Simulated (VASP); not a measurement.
# Sc4BP3 (P-43m) in VASP: single point with PBE

Aim: the single point of Sc4BP3 with PBE.

Program: VASP 6.6.1. These are calculated values, not measurements. Logs are shortened: lines on timing, memory, paths and dates and some standing lists are left out, and cuts for length are marked.

### 1 The cell of the first run

Symmetry: P-43m, No. 215, cubic system. The conventional cell has a = 5.584 Å, b = 5.584 Å, c = 5.584 Å, α = 90.00°, β = 90.00°, γ = 90.00°. Within 3.3 Å of Sc (site symmetry 3m) lie 3 P at 2.52 Å and 1 B at 2.68 Å. B (site symmetry -43m) has 4 Sc at 2.68 Å and 6 P at 2.79 Å within 3.5 Å. P (site symmetry -42m) has 4 Sc at 2.52 Å and 2 B at 2.79 Å within 3.3 Å.

The cell was generated, and may not be a known phase.

### 2 Single point, PBE

File INCAR:

```
  PREC = Accurate
  ENCUT = 500
  EDIFF = 1E-6
  ISMEAR = 0
  SIGMA = 0.2
  LREAL = False
  LASPH = True
  NELM = 120
  ALGO = Normal
  ISIF = 2
  LWAVE = False
  LCHARG = True
  GGA = PE
  LELF = True
  LVHAR = True
  NBANDS = 41
  GGA_COMPAT = False
```

File KPOINTS:

```
regular mesh
0
Gamma
  3 3 3
```

File POSCAR:

```
Sc4BP3
1.0
    5.5844364362      0.0000000000      0.0000000000
    0.0000000000      5.5844364362      0.0000000000
    0.0000000000      0.0000000000      5.5844364362
Sc B P
4 1 3
Direct
    0.7232722814      0.7232722814      0.2767277186
    0.7232722814      0.2767277186      0.7232722814
    0.2767277186      0.7232722814      0.7232722814
    0.2767277186      0.2767277186      0.2767277186
    0.0000000000      0.0000000000      0.0000000000
    0.0000000000      0.0000000000      0.5000000000
    0.0000000000      0.5000000000      0.0000000000
    0.5000000000      0.0000000000      0.0000000000
```

Potentials or basis: VASP PAW PBE potentials, release 64 (Sc_sv, B, P).

The run is started by

```console
> cat potpaw_PBE.64/Sc_sv/POTCAR potpaw_PBE.64/B/POTCAR potpaw_PBE.64/P/POTCAR > POTCAR
> mpirun -np 1 vasp_std > vasp.out
```

OUTCAR:

```text
PREC = Accurate
   ENCUT = 500
   EDIFF = 1E-6
   ISMEAR = 0
   LREAL = False
   LASPH = True
   NELM = 120
   ISIF = 2
   GGA = PE

 ion  position               nearest neighbor table
   1  0.723  0.723  0.277-   6 2.52   7 2.52   8 2.52   5 2.68
   2  0.723  0.277  0.723-   6 2.52   7 2.52   8 2.52   5 2.68
   3  0.277  0.723  0.723-   6 2.52   7 2.52   8 2.52   5 2.68
   4  0.277  0.277  0.277-   6 2.52   7 2.52   8 2.52   5 2.68
   5  0.000  0.000  0.000-   1 2.68   2 2.68   3 2.68   4 2.68
   6  0.000  0.000  0.500-   1 2.52   2 2.52   3 2.52   4 2.52
   7  0.000  0.500  0.000-   1 2.52   2 2.52   3 2.52   4 2.52
   8  0.500  0.000  0.000-   1 2.52   2 2.52   3 2.52   4 2.52

  LATTYP: Found a simple cubic cell.
 ALAT       =     5.5844364362

  Lattice vectors:

 A1 = (   5.5844364362,   0.0000000000,   0.0000000000)
 A2 = (   0.0000000000,   5.5844364362,   0.0000000000)
 A3 = (   0.0000000000,   0.0000000000,   5.5844364362)

Analysis of symmetry for initial positions (statically):
=====================================================================
 Subroutine PRICEL returns:
 Original cell was already a primitive cell.

 Routine SETGRP: Setting up the symmetry group for a
 simple cubic supercell.

 Subroutine GETGRP returns: Found 24 space group operations
 (whereof 24 operations were pure point group operations)
 out of a pool of 48 trial point group operations.

The static configuration has the point symmetry T_d .

Analysis of symmetry for dynamics (positions and initial velocities):
=====================================================================
 Subroutine PRICEL returns:
 Original cell was already a primitive cell.

 Routine SETGRP: Setting up the symmetry group for a
 simple cubic supercell.

 Subroutine GETGRP returns: Found 24 space group operations
 (whereof 24 operations were pure point group operations)
 out of a pool of 48 trial point group operations.

The dynamic configuration has the point symmetry T_d .

 Subroutine INISYM returns: Found 24 space group operations
 (whereof 24 operations are pure point group operations),
 and found     1 'primitive' translations

----------------------------------------------------------------------------------------

                                     Primitive cell

  volume of cell :     174.1558

  direct lattice vectors                    reciprocal lattice vectors
     5.584436436  0.000000000  0.000000000     0.179069099  0.000000000  0.000000000
     0.000000000  5.584436436  0.000000000     0.000000000  0.179069099  0.000000000
     0.000000000  0.000000000  5.584436436     0.000000000  0.000000000  0.179069099

  length of vectors
     5.584436436  5.584436436  5.584436436     0.179069099  0.179069099  0.179069099

  position of ions in fractional coordinates (direct lattice)
     0.723272281  0.723272281  0.276727719
     0.723272281  0.276727719  0.723272281
     0.276727719  0.723272281  0.723272281
     0.276727719  0.276727719  0.276727719
     0.000000000  0.000000000  0.000000000
     0.000000000  0.000000000  0.500000000
     0.000000000  0.500000000  0.000000000
     0.500000000  0.000000000  0.000000000

  ion indices of the primitive-cell ions
   primitive index   ion index
                 1           1
                 2           2
                 3           3
                 4           4
                 5           5
                 6           6
                 7           7
                 8           8

----------------------------------------------------------------------------------------

 KPOINTS: regular mesh

Automatic generation of k-mesh.
 Grid dimensions read from file:
 generate k-points for:    3    3    3

 Generating k-lattice:

  Cartesian coordinates                     Fractional coordinates (reciprocal lattice)
     0.059689700  0.000000000  0.000000000     0.333333333  0.000000000  0.000000000
     0.000000000  0.059689700  0.000000000     0.000000000  0.333333333  0.000000000
     0.000000000  0.000000000  0.059689700     0.000000000  0.000000000  0.333333333

  Length of vectors
     0.059689700  0.059689700  0.059689700

  Shift w.r.t. Gamma in fractional coordinates (k-lattice)
     0.000000000  0.000000000  0.000000000

 Subroutine IBZKPT returns following result:
 ===========================================

 Found      4 irreducible k-points:

 Following reciprocal coordinates:
            Coordinates               Weight
  0.000000  0.000000  0.000000      1.000000
  0.333333  0.000000  0.000000      6.000000
  0.333333  0.333333  0.000000     12.000000
  0.333333  0.333333  0.333333      8.000000
   k-points           NKPTS =      4   k-points in BZ     NKDIM =      4   number of bands    NBANDS=     41
   number of dos      NEDOS =    301   number of ions     NIONS =      8
   total plane-waves  NPLWV =  74088
   dimension x,y,z NGX =    42 NGY =   42 NGZ =   42
   dimension x,y,z NGXF=    84 NGYF=   84 NGZF=   84
   ions per type =               4   1   3
   NGX,Y,Z   is equivalent  to a cutoff of  12.50, 12.50, 12.50 a.u.
   NGXF,Y,Z  is equivalent  to a cutoff of  25.01, 25.01, 25.01 a.u.
 SYSTEM =  unknown system
   PREC   = accura    normal or accurate (medium, high low for compatibility)
   ISTART =      0    job   : 0-new  1-cont  2-samecut
   ICHARG =      2    charge: 1-file 2-atom 10-const
   ISPIN  =      1    spin polarized calculation?
   LNONCOLLINEAR =      F non collinear calculations
   LSORBIT =      F    spin-orbit coupling
   LASPH  =      T    aspherical Exc in radial PAW
   ENCUT  =  500.0 eV  36.75 Ry    6.06 a.u.  10.18 10.18 10.18*2*pi/ulx,y,z
   NELM   =    120;   NELMIN=  2; NELMDL= -5     # of ELM steps
   EDIFF  = 0.1E-05   stopping-criterion for ELM
   LREAL  =      F    real-space projection
   EDIFFG = 0.1E-04   stopping-criterion for IOM
   NSW    =      0    number of steps for IOM
   IBRION =     -1    ionic relax: 0-MD 1-quasi-New 2-CG
   NFREE  =      0    steps in history (QN), initial steepest desc. (CG)
   ISIF   =      2    stress and relaxation
   ISYM   =      2    0-nonsym 1-usesym 2-fastsym
   POTIM  = 0.5000    time-step for ionic-motion
   TEBEG  =    0.0;   TEEND  =   0.0 temperature during run
   PSTRESS=    0.0 pullay stress
   NELECT =      62.0000    total number of electrons
   NUPDOWN=      -1.0000    fix difference up-down
   EMIN   =  10.00;   EMAX   =-10.00  energy-range for DOS
   EFERMI =   0.00;   METHOD = LEGACY
   ISMEAR =     0;   SIGMA  =   0.20  broadening in eV -4-tet -1-fermi 0-gaus
   EFERMI_NEDOS =   21; number of points for ismear=-14 and -15
   IALGO  =     38    algorithm
   IMIX   =      4    mixing-type and parameters
     AMIX     =   0.40;   BMIX     =  1.00
     AMIX_MAG =   1.60;   BMIX_MAG =  1.00
  volume/ion in A,a.u.               =      21.77       146.91
  Fermi-wavevector in a.u.,A,eV,Ry     =   1.160271  2.192594 18.316549  1.346228
  Thomas-Fermi vector in A             =   2.296855
   LORBIT       =      0    0 simple, 1 ext, 2 COOP (PROOUT), +10 PAW based schemes
   GGA     = PE    functional components
   LHFCALC =     F    Hartree Fock is set to
   AEXX    =    0.0000 exact exchange contribution
   IVDW    =     0    specifies the selected vdW correction
   LEPSILON=     F    determine dielectric tensor
   LRPA    =     F    only Hartree local field effects (RPA)
 non-spin polarized calculation
 Gauss-broadening in eV      SIGMA  =   0.20
  energy-cutoff  :      500.00
  volume of cell :      174.16
 maximum number of plane-waves:      4438
 NGX is ok and might be reduce to    42

 number of electron      61.9999997 magnetization

 Free energy of the ion-electron system (eV)
  ---------------------------------------------------
  ext. energy  EPLUGINS =         0.00000000
  ---------------------------------------------------
  free energy    TOTEN  =       -49.75211939 eV

  energy without entropy =      -49.58482204  energy(sigma->0) =      -49.66847072

 E-fermi :   4.3023     XC(G=0):  -9.5750

 val. band max:        4.1350657047   @ k =   0.3333   0.0000   0.0000
 cond. band min:       4.3258654318   @ k =   0.3333   0.3333   0.0000
 fundamental gap:      0.1907997271
 Fermi energy:         4.3022511954

 k-point     1 :       0.0000    0.0000    0.0000
  band No.  band energies     occupation
      1     -45.5002      2.00000
      2     -45.4890      2.00000
      3     -45.4890      2.00000
      4     -45.4890      2.00000
      5     -24.2122      2.00000
      6     -24.1972      2.00000
[... 33 lines left out ...]
     40       6.0833      0.00000
     41       6.0836      0.00000

 k-point     2 :       0.3333    0.0000    0.0000
  band No.  band energies     occupation
      1     -45.4986      2.00000
      2     -45.4906      2.00000
      3     -45.4890      2.00000
      4     -45.4890      2.00000
      5     -24.2044      2.00000
      6     -24.1844      2.00000
[... 33 lines left out ...]
     40       6.1751      0.00000
     41       6.5169      0.00000

 k-point     3 :       0.3333    0.3333    0.0000
  band No.  band energies     occupation
      1     -45.4973      2.00000
      2     -45.4904      2.00000
      3     -45.4904      2.00000
      4     -45.4893      2.00000
      5     -24.2006      2.00000
      6     -24.1809      2.00000
[... 33 lines left out ...]
     40       6.0490      0.00000
     41       6.2929      0.00000

 k-point     4 :       0.3333    0.3333    0.3333
  band No.  band energies     occupation
      1     -45.4962      2.00000
      2     -45.4904      2.00000
      3     -45.4903      2.00000
      4     -45.4903      2.00000
      5     -24.2052      2.00000
      6     -24.1939      2.00000
[... 33 lines left out ...]
     40       6.1914      0.00000
     41       6.1924      0.00000

------------------------ aborting loop because EDIFF is reached ----------------------------------------

  FORCE on cell =-STRESS in cart. coord.  units (eV):
  Direction    XX          YY          ZZ          XY          YZ          ZX
  --------------------------------------------------------------------------------------
  -------------------------------------------------------------------------------------
  Total        0.0701740      0.0701740      0.0701740     -0.0000000     -0.0000000     -0.0000000
  in kB        0.6455783      0.6455783      0.6455783     -0.0000000     -0.0000000     -0.0000000
  external PRESSURE =       0.6455783 kB  Pullay stress =       0.0000000 kB

 VOLUME and BASIS-vectors are now :
 -----------------------------------------------------------------------------
  energy-cutoff  :      500.00
  volume of cell :      174.16
      direct lattice vectors                 reciprocal lattice vectors
     5.584436436  0.000000000  0.000000000     0.179069099  0.000000000  0.000000000
     0.000000000  5.584436436  0.000000000     0.000000000  0.179069099  0.000000000
     0.000000000  0.000000000  5.584436436     0.000000000  0.000000000  0.179069099

 POSITION                                       TOTAL-FORCE (eV/Angst)
 -----------------------------------------------------------------------------------
      4.03907      4.03907      1.54537        -0.038619     -0.038619      0.038619
      4.03907      1.54537      4.03907        -0.038619      0.038619     -0.038619
      1.54537      4.03907      4.03907         0.038619     -0.038619     -0.038619
      1.54537      1.54537      1.54537         0.038619      0.038619      0.038619
      0.00000      0.00000      0.00000        -0.000000     -0.000000      0.000000
      0.00000      0.00000      2.79222        -0.000000     -0.000000      0.000000
      0.00000      2.79222      0.00000        -0.000000     -0.000000      0.000000
      2.79222      0.00000      0.00000        -0.000000     -0.000000      0.000000
 -----------------------------------------------------------------------------------
    total drift:                               -0.000000     -0.000000     -0.000000

  FREE ENERGIE OF THE ION-ELECTRON SYSTEM (eV)
  ---------------------------------------------------
  free  energy   TOTEN  =       -49.7521193945 eV

  energy  without entropy=      -49.5848220410  energy(sigma->0) =      -49.66847072
```

Wall time 55 s (1 thread of Intel Xeon (Emerald Rapids), shared host); peak memory 0.25 GiB.

Results:

```yaml
Free_energy: -49.7521 eV
Pressure: 0.1 GPa
Largest_force: 0.067 eV/Å
Band_gap_on_the_k_mesh: zero (bands 31 and 32 overlap by 0.32 eV)
```

Forces in eV/Å, atoms in the order of the input:
```
Sc  -0.039 -0.039  0.039
Sc  -0.039  0.039 -0.039
Sc   0.039 -0.039 -0.039
Sc   0.039  0.039  0.039
B    0.000  0.000  0.000
P    0.000  0.000  0.000
P    0.000  0.000  0.000
P    0.000  0.000  0.000
```

Levels at points of the mesh, in eV from the Fermi level:
```csv
k point,band 27,band 28,band 29,band 30,band 31,band 32,band 33,band 34,band 35,band 36
"(0.00, 0.00, 0.00)",-2.10,-2.10,-2.10,-1.34,-0.29,-0.29,0.85,0.85,0.85,1.65
```

Caveat: the k points lie up to 0.38 Å⁻¹ apart.

The gap in the log of VASP goes by the Fermi energy; the results here count the filled bands.